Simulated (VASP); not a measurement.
# TePb (I4/mmm) in VASP: a series of runs

The runs below take TePb through single point, with PBE, r2SCAN.

All numbers are computed with VASP 6.6.1; they aren't measurements. Logs are shortened: lines on timing, memory, paths and dates and some standing lists are left out, and cuts for length are marked.

### 1 The cell of the first run

Symmetry: I4/mmm, No. 139, tetragonal system. Conventional cell: a = 4.714 Å, b = 4.714 Å, c = 6.519 Å, α = 90.00°, β = 90.00°, γ = 90.00°. Within 4.3 Å of Pb (site symmetry 4/mmm) lie 6 Te at 3.26 to 3.33 Å. Te (site symmetry 4/mmm) has 6 Pb at 3.26 to 3.33 Å within 4.3 Å.

### 2 Single point, PBE (epitaxial xy strain +2.0%)

INCAR reads:

```
SYSTEM = TePb
PREC     = Accurate       ! precision mode
ENCUT    = 500            ! plane-wave cutoff, eV
EDIFF    = 1E-6           ! SCF threshold, eV
ISMEAR   = 0              ! smearing method
SIGMA    = 0.01           ! smearing width, eV
LREAL    = .FALSE.        ! projectors in reciprocal space
LASPH    = .TRUE.         ! aspherical terms in the spheres
NELM     = 120            ! most SCF steps
ALGO     = Normal         ! electronic algorithm
ISIF     = 2              ! what is computed and relaxed
LWAVE    = .FALSE.        ! write WAVECAR
LCHARG   = .FALSE.        ! write CHGCAR
GGA      = PE             ! functional
NBANDS   = 17             ! bands
GGA_COMPAT= .FALSE.
```

KPOINTS reads:

```
Automatic mesh
0
G
  4 4 4
  0 0 0
```

POSCAR reads:

```
TePb
1.0
    0.0000000000      3.3331935858      3.2597424472
    3.3331935858      0.0000000000      3.2597424472
    3.3331935858      3.3331935858      0.0000000000
Pb Te
1 1
Direct
    0.0000000000      0.0000000000      0.0000000000
    0.5000000000      0.5000000000      0.5000000000
```

Potentials or basis: VASP PAW PBE potentials, release 64 (Pb_d, Te).

Started as:

```console
$ cat potpaw_PBE.64/Pb_d/POTCAR potpaw_PBE.64/Te/POTCAR > POTCAR
$ mpirun -np 1 vasp_std > vasp.out
```

OUTCAR:

```text
SYSTEM = TePb
   PREC = Accurate
   ENCUT = 500
   EDIFF = 1E-6
   ISMEAR = 0
   LREAL = .FALSE.
   LASPH = .TRUE.
   NELM = 120
   ISIF = 2
   GGA = PE

 ion  position               nearest neighbor table
   1  0.000  0.000  0.000-   2 3.26   2 3.26   2 3.33   2 3.33   2 3.33   2 3.33
   2  0.500  0.500  0.500-   1 3.26   1 3.26   1 3.33   1 3.33   1 3.33   1 3.33

  LATTYP: Found a body centered tetragonal cell.
 ALAT       =     4.7138475751
 C/A-ratio  =     1.3830495769

  Lattice vectors:

 A1 = (   0.0000000000,  -3.3331935858,  -3.2597424472)
 A2 = (   0.0000000000,   3.3331935858,  -3.2597424472)
 A3 = (   3.3331935858,   0.0000000000,   3.2597424472)

Analysis of symmetry for initial positions (statically):
=====================================================================
 Subroutine PRICEL returns:
 Original cell was already a primitive cell.

 Routine SETGRP: Setting up the symmetry group for a
 body centered tetragonal supercell.

 Subroutine GETGRP returns: Found 16 space group operations
 (whereof 16 operations were pure point group operations)
 out of a pool of 16 trial point group operations.

The static configuration has the point symmetry D_4h.

Analysis of symmetry for dynamics (positions and initial velocities):
=====================================================================
 Subroutine PRICEL returns:
 Original cell was already a primitive cell.

 Routine SETGRP: Setting up the symmetry group for a
 body centered tetragonal supercell.

 Subroutine GETGRP returns: Found 16 space group operations
 (whereof 16 operations were pure point group operations)
 out of a pool of 16 trial point group operations.

The dynamic configuration has the point symmetry D_4h.

 Subroutine INISYM returns: Found 16 space group operations
 (whereof 16 operations are pure point group operations),
 and found     1 'primitive' translations

----------------------------------------------------------------------------------------

                                     Primitive cell

  volume of cell :      72.4326

  direct lattice vectors                    reciprocal lattice vectors
     0.000000000  3.333193586  3.259742447    -0.150006289  0.150006289  0.153386351
     3.333193586  0.000000000  3.259742447     0.150006289 -0.150006289  0.153386351
     3.333193586  3.333193586  0.000000000     0.150006289  0.150006289 -0.153386351

  length of vectors
     4.662199084  4.662199084  4.713847575     0.261784542  0.261784542  0.261784542

  position of ions in fractional coordinates (direct lattice)
     0.000000000  0.000000000  0.000000000
     0.500000000  0.500000000  0.500000000

  ion indices of the primitive-cell ions
   primitive index   ion index
                 1           1
                 2           2

----------------------------------------------------------------------------------------

 KPOINTS: Automatic mesh

Automatic generation of k-mesh.
 Grid dimensions read from file:
 generate k-points for:    4    4    4

 Generating k-lattice:

  Cartesian coordinates                     Fractional coordinates (reciprocal lattice)
    -0.037501572  0.037501572  0.038346588     0.250000000 -0.000000000  0.000000000
     0.037501572 -0.037501572  0.038346588    -0.000000000  0.250000000  0.000000000
     0.037501572  0.037501572 -0.038346588     0.000000000  0.000000000  0.250000000

  Length of vectors
     0.065446135  0.065446135  0.065446135

  Shift w.r.t. Gamma in fractional coordinates (k-lattice)
     0.000000000  0.000000000  0.000000000

 Subroutine IBZKPT returns following result:
 ===========================================

 Found     13 irreducible k-points:

 Following reciprocal coordinates:
            Coordinates               Weight
  0.000000  0.000000  0.000000      1.000000
  0.250000  0.000000  0.000000      8.000000
  0.500000  0.000000  0.000000      4.000000
  0.250000  0.250000  0.000000      2.000000
  0.500000  0.250000  0.000000      8.000000
 -0.250000  0.250000  0.000000      4.000000
  0.500000  0.500000  0.000000      1.000000
  0.250000  0.000000  0.250000      4.000000
  0.500000  0.000000  0.250000     16.000000
 -0.250000  0.000000  0.250000      8.000000
 -0.250000  0.500000  0.250000      4.000000
  0.500000  0.000000  0.500000      2.000000
 -0.250000  0.250000  0.500000      2.000000
   k-points           NKPTS =     13   k-points in BZ     NKDIM =     13   number of bands    NBANDS=     17
   number of dos      NEDOS =    301   number of ions     NIONS =      2
   total plane-waves  NPLWV =  46656
   dimension x,y,z NGX =    36 NGY =   36 NGZ =   36
   dimension x,y,z NGXF=    72 NGYF=   72 NGZF=   72
   ions per type =               1   1
   NGX,Y,Z   is equivalent  to a cutoff of  12.84, 12.84, 12.70 a.u.
   NGXF,Y,Z  is equivalent  to a cutoff of  25.67, 25.67, 25.39 a.u.
 SYSTEM =  TePb
   PREC   = accura    normal or accurate (medium, high low for compatibility)
   ISTART =      0    job   : 0-new  1-cont  2-samecut
   ICHARG =      2    charge: 1-file 2-atom 10-const
   ISPIN  =      1    spin polarized calculation?
   LNONCOLLINEAR =      F non collinear calculations
   LSORBIT =      F    spin-orbit coupling
   LASPH  =      T    aspherical Exc in radial PAW
   ENCUT  =  500.0 eV  36.75 Ry    6.06 a.u.   8.50  8.50  8.59*2*pi/ulx,y,z
   NELM   =    120;   NELMIN=  2; NELMDL= -5     # of ELM steps
   EDIFF  = 0.1E-05   stopping-criterion for ELM
   LREAL  =      F    real-space projection
   EDIFFG = 0.1E-04   stopping-criterion for IOM
   NSW    =      0    number of steps for IOM
   IBRION =     -1    ionic relax: 0-MD 1-quasi-New 2-CG
   NFREE  =      0    steps in history (QN), initial steepest desc. (CG)
   ISIF   =      2    stress and relaxation
   ISYM   =      2    0-nonsym 1-usesym 2-fastsym
   POTIM  = 0.5000    time-step for ionic-motion
   TEBEG  =    0.0;   TEEND  =   0.0 temperature during run
   PSTRESS=    0.0 pullay stress
   NELECT =      20.0000    total number of electrons
   NUPDOWN=      -1.0000    fix difference up-down
   EMIN   =  10.00;   EMAX   =-10.00  energy-range for DOS
   EFERMI =   0.00;   METHOD = LEGACY
   ISMEAR =     0;   SIGMA  =   0.01  broadening in eV -4-tet -1-fermi 0-gaus
   EFERMI_NEDOS =   21; number of points for ismear=-14 and -15
   IALGO  =     38    algorithm
   IMIX   =      4    mixing-type and parameters
     AMIX     =   0.40;   BMIX     =  1.00
     AMIX_MAG =   1.60;   BMIX_MAG =  1.00
  volume/ion in A,a.u.               =      36.22       244.40
  Fermi-wavevector in a.u.,A,eV,Ry     =   1.066040  2.014523 15.462214  1.136441
  Thomas-Fermi vector in A             =   2.201611
   LORBIT       =      0    0 simple, 1 ext, 2 COOP (PROOUT), +10 PAW based schemes
   GGA     = PE    functional components
   LHFCALC =     F    Hartree Fock is set to
   AEXX    =    0.0000 exact exchange contribution
   IVDW    =     0    specifies the selected vdW correction
   LEPSILON=     F    determine dielectric tensor
   LRPA    =     F    only Hartree local field effects (RPA)
 non-spin polarized calculation
 Gauss-broadening in eV      SIGMA  =   0.01
  energy-cutoff  :      500.00
  volume of cell :       72.43
 maximum number of plane-waves:      1851
 NGX is ok and might be reduce to    36

 number of electron      19.9999996 magnetization

 Free energy of the ion-electron system (eV)
  ---------------------------------------------------
  ext. energy  EPLUGINS =         0.00000000
  ---------------------------------------------------
  free energy    TOTEN  =        -7.50407404 eV

  energy without entropy =       -7.50407404  energy(sigma->0) =       -7.50407404

 E-fermi :   4.8032     XC(G=0):  -8.9858

 val. band max:        4.7426837632   @ k =   0.5000   0.0000   0.0000
 cond. band min:       5.5896722179   @ k =   0.5000   0.0000   0.0000
 fundamental gap:      0.8469884548
 Fermi energy:         4.8031640344

 k-point     1 :       0.0000    0.0000    0.0000
  band No.  band energies     occupation
      1     -11.8972      2.00000
      2     -11.8926      2.00000
      3     -11.8881      2.00000
      4     -11.8855      2.00000
      5     -11.8855      2.00000
      6      -6.7208      2.00000
[... 9 lines left out ...]
     16      10.7806      0.00000
     17      11.9629      0.00000

 k-point     2 :       0.2500    0.0000    0.0000
  band No.  band energies     occupation
      1     -11.9011      2.00000
      2     -11.8948      2.00000
      3     -11.8887      2.00000
      4     -11.8812      2.00000
      5     -11.8793      2.00000
      6      -6.2552      2.00000
[... 9 lines left out ...]
     16      11.7371      0.00000
     17      14.5799      0.00000

 k-point     3 :       0.5000    0.0000    0.0000
  band No.  band energies     occupation
      1     -11.9059      2.00000
      2     -11.9005      2.00000
      3     -11.8871      2.00000
      4     -11.8756      2.00000
      5     -11.8723      2.00000
      6      -5.4638      2.00000
[... 9 lines left out ...]
     16      13.9825      0.00000
     17      14.0586      0.00000

 k-point     4 :       0.2500    0.2500    0.0000
  band No.  band energies     occupation
      1     -11.9058      2.00000
      2     -11.8964      2.00000
      3     -11.8926      2.00000
      4     -11.8758      2.00000
      5     -11.8758      2.00000
      6      -6.0801      2.00000
[... 9 lines left out ...]
     16      13.2198      0.00000
     17      13.2393      0.00000
[... 123 lines left out ...]
      1     -11.9217      2.00000
      2     -11.8943      2.00000
      3     -11.8882      2.00000
      4     -11.8792      2.00000
      5     -11.8652      2.00000
      6      -5.1348      2.00000
[... 9 lines left out ...]
     16      15.4800      0.00000
     17      15.7966      0.00000

 k-point    12 :       0.5000    0.0000    0.5000
  band No.  band energies     occupation
      1     -11.9354      2.00000
      2     -11.8923      2.00000
      3     -11.8825      2.00000
      4     -11.8757      2.00000
      5     -11.8650      2.00000
      6      -5.3260      2.00000
[... 9 lines left out ...]
     16      15.3620      0.00000
     17      15.6450      0.00000

 k-point    13 :      -0.2500    0.2500    0.5000
  band No.  band energies     occupation
      1     -11.9226      2.00000
      2     -11.8908      2.00000
      3     -11.8791      2.00000
      4     -11.8791      2.00000
      5     -11.8757      2.00000
      6      -5.1688      2.00000
[... 9 lines left out ...]
     16      15.2693      0.00000
     17      15.3474      0.00000

------------------------ aborting loop because EDIFF is reached ----------------------------------------

  FORCE on cell =-STRESS in cart. coord.  units (eV):
  Direction    XX          YY          ZZ          XY          YZ          ZX
  --------------------------------------------------------------------------------------
  -------------------------------------------------------------------------------------
  Total       -0.6988202     -0.6988202      0.3338179      0.0000000     -0.0000000      0.0000000
  in kB      -15.4575852    -15.4575852      7.3839002      0.0000000     -0.0000000      0.0000000
  external PRESSURE =      -7.8437568 kB  Pullay stress =       0.0000000 kB

 VOLUME and BASIS-vectors are now :
 -----------------------------------------------------------------------------
  energy-cutoff  :      500.00
  volume of cell :       72.43
      direct lattice vectors                 reciprocal lattice vectors
     0.000000000  3.333193586  3.259742447    -0.150006289  0.150006289  0.153386351
     3.333193586  0.000000000  3.259742447     0.150006289 -0.150006289  0.153386351
     3.333193586  3.333193586  0.000000000     0.150006289  0.150006289 -0.153386351

 POSITION                                       TOTAL-FORCE (eV/Angst)
 -----------------------------------------------------------------------------------
      0.00000      0.00000      0.00000         0.000000      0.000000      0.000000
      3.33319      3.33319      3.25974        -0.000000     -0.000000     -0.000000
 -----------------------------------------------------------------------------------
    total drift:                               -0.000000      0.000000      0.000000

  FREE ENERGIE OF THE ION-ELECTRON SYSTEM (eV)
  ---------------------------------------------------
  free  energy   TOTEN  =        -7.5040740420 eV

  energy  without entropy=       -7.5040740420  energy(sigma->0) =       -7.50407404
```

Run time: 21 s. Hardware: 1 thread of Intel Xeon 8259CL, shared host; peak memory 0.2 GiB.

What came out:

```
Free energy            : -7.5041 eV
Pressure               : -0.8 GPa
Band gap on the k mesh : 0.85 eV
```

Levels at points of the mesh, in eV from the valence-band top:
```
           k point  band 8  band 9  band 10  band 11  band 12  band 13
(0.00, 0.00, 0.00)   -1.23   -1.02    -1.02     3.83     3.83     4.31
(0.50, 0.00, 0.00)   -0.70   -0.66     0.00     0.85     1.39     1.48
(0.50, 0.50, 0.00)   -4.00   -2.44    -2.44     3.54     5.15     5.15
(0.50, 0.00, 0.50)   -3.95   -2.51    -2.28     3.61     4.99     5.50
```

Caveat: the cell differs from its parent crystal (epitaxial xy strain +2.0%); the structure was generated, so it needn't be the stable form of TePb; spin-orbit coupling is left out, which moves the levels of the heavy elements.

[end of part 1 of 3]
